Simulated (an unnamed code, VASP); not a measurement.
TiAl3: VASP beside the unnamed code

Contents of INCAR:

```
  PREC = Accurate
  ENCUT = 520
  EDIFF = 1E-6
  ISMEAR = 0
  SIGMA = 0.15
  LREAL = False
  LASPH = True
  NELM = 100
  ALGO = Fast
  ISIF = 2
  LWAVE = False
  LCHARG = False
  NBANDS = 18
```

The input KPOINTS:

```
regular mesh
0
Gamma
  16 16 16
```

File POSCAR:

```
TiAl3
1.0
   -1.8551415475      1.8551415475      4.1649836055
    1.8551415475     -1.8551415475      4.1649836055
    1.8551415475      1.8551415475     -4.1649836055
Ti Al
1 3
Direct
    0.0000000000      0.0000000000      0.0000000000
    0.5000000000      0.5000000000      0.0000000000
    0.7500000000      0.2500000000      0.5000000000
    0.2500000000      0.7500000000      0.5000000000
```

Input for the unnamed code:

```yaml
crystal:
  lattice:
    - [-1.8551415475, 1.8551415475, 4.1649836055]
    - [1.8551415475, -1.8551415475, 4.1649836055]
    - [1.8551415475, 1.8551415475, -4.1649836055]
  atoms:
    - { symbol: Ti, position: [0.0, 0.0, 0.0] }
    - { symbol: Al, position: [0.5, 0.5, 0.0] }
    - { symbol: Al, position: [0.75, 0.25, 0.5] }
    - { symbol: Al, position: [0.25, 0.75, 0.5] }
basis:
  ecutwfc: 520.0
kpoints:
  mp_grid: { grid: [16, 16, 16] }
hamiltonian:
  xc: lda
  pseudopotentials: { kind: paw, paw: { folder: soft_1 } }
scf:
  occupations: { method: gaussian, width: 0.15 }
output:
  forces: true
  stress: true
  eigenvalues: true
  write_density: true
  write_potential: true
  elf: true
  volumetric_format: npy
```

Alike in both runs: task single point; functional LDA; k mesh 16 × 16 × 16; occupations gaussian, width 0.15 eV; no spin polarisation.

```csv
,VASP,unnamed code
version,VASP 6.6.1,unnamed code
potentials or method,"VASP PAW LDA potentials, release 64 (Ti_sv, Al)","scalar-relativistic, plane waves, PAW"
plane-wave cutoff (eV),520,520
valence electrons in the cell,21,21
```

|  | VASP | unnamed code | unnamed code less VASP |
| --- | --- | --- | --- |
| gap on the k mesh at the Fermi level (eV) | none | none | - |
| pressure (GPa) | 7.4 | 7.2 | -0.22 |
| traceless stress, the component that is largest in VASP (GPa) | -0.27 | -0.26 | +0.008 |

The unnamed code warns that its potentials were made for another functional, while VASP's fit it. LDA's correlation is that of Perdew and Zunger in VASP and of Perdew and Wang (1992) in the unnamed code. A gap of «none» marks a metal or a gap that the smearing closes.

Run times:

|  | VASP | unnamed code |
| --- | --- | --- |
| wall time | not given | 28 s |
| run on | 1 core | 2 threads |
| processor | Intel Xeon Platinum 8488C (Sapphire Rapids) | Arm Neoverse N1 |
| launch command | `mpirun -np 1 vasp_std > vasp.out` | `dft run input.yaml --threads 2 --pin off --max-ram 4096MiB --backend cpu --events-out ev --progress --plain --runs-dir out` |

Each run was timed once on a shared host, so it is rough. A run may also have computed things that aren't shown. The unnamed code was a development build.
